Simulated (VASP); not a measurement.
Write the native input for VASP 6.6.1 that does the following.

```
Task                   : single point
Functional             : PBE
Potentials or basis    : VASP PAW PBE potentials, release 64 (Cu, O)
Cutoff                 : 600 eV
k mesh                 : 6 × 6 × 6
Occupations            : gaussian, width 0.1 eV
Spin                   : collinear spin
Starting moments       : [1.0, 0.0] μB
Dipole correction      : no
Further INCAR settings : ALGO = Normal; EDIFF = 1e-06; NBANDS = 20
```

The structure of CuO lies in POSCAR:

```
CuO
1.0
    0.0000000000      2.4097721054      2.4097721054
    2.4097721054      0.0000000000      2.4097721054
    2.4097721054      2.4097721054      0.0000000000
Cu O
1 1
Direct
    0.0000000000      0.0000000000      0.0000000000
    0.7500000000      0.7500000000      0.7500000000
```

This cell differs from its parent crystal: Ag replaced by Cu, lengths x 0.963, strained.

The input as run:

INCAR

```
PREC     = Accurate       # precision mode
ENCUT    = 600            # plane-wave cutoff, eV
EDIFF    = 1E-6           # SCF threshold, eV
ISMEAR   = 0              # smearing method
SIGMA    = 0.1            # smearing width, eV
LREAL    = F              # projectors in reciprocal space
LASPH    = T              # aspherical terms in the spheres
NELM     = 200            # most SCF steps
ALGO     = Normal         # electronic algorithm
ISIF     = 2              # what is computed and relaxed
LWAVE    = F              # write WAVECAR
LCHARG   = F              # write CHGCAR
ISPIN    = 2              # spin polarisation
MAGMOM   = 1 0            # initial moments
LORBIT   = 11             # projections on sites
LMAXMIX  = 4              # l up to which the mixer works
GGA      = PE             # functional
NBANDS   = 20             # bands
GGA_COMPAT= F
```

KPOINTS

```
Automatic mesh
0
Gamma
  6 6 6
```

Potentials or basis: VASP PAW PBE potentials, release 64 (Cu, O).

Command:

```console
$ cat potpaw_PBE.64/Cu/POTCAR potpaw_PBE.64/O/POTCAR > POTCAR
$ mpirun -np 1 vasp_std > vasp.out
```

Results of the run:

| Item | Value |
| --- | --- |
| Pressure | -16.0 GPa |
| Net moment | 0.70 μB per cell |
| Site moments | Cu +0.42; O +0.25 μB |
| Valence electrons inside the program's atomic spheres | Cu 9.67; O 4.86 |

Caveat: the k points lie up to 0.38 Å⁻¹ apart; the cell differs from its parent crystal (Ag replaced by Cu, lengths x 0.963, strained); a cell with one magnetic atom can't hold antiferromagnetic order, which such compounds often take.

Wall time 21 s on 1 thread of Intel(R) Xeon(R) Platinum 8375C CPU @ 2.90GHz (Ice Lake), on a shared host, peak memory 0.17 GiB.
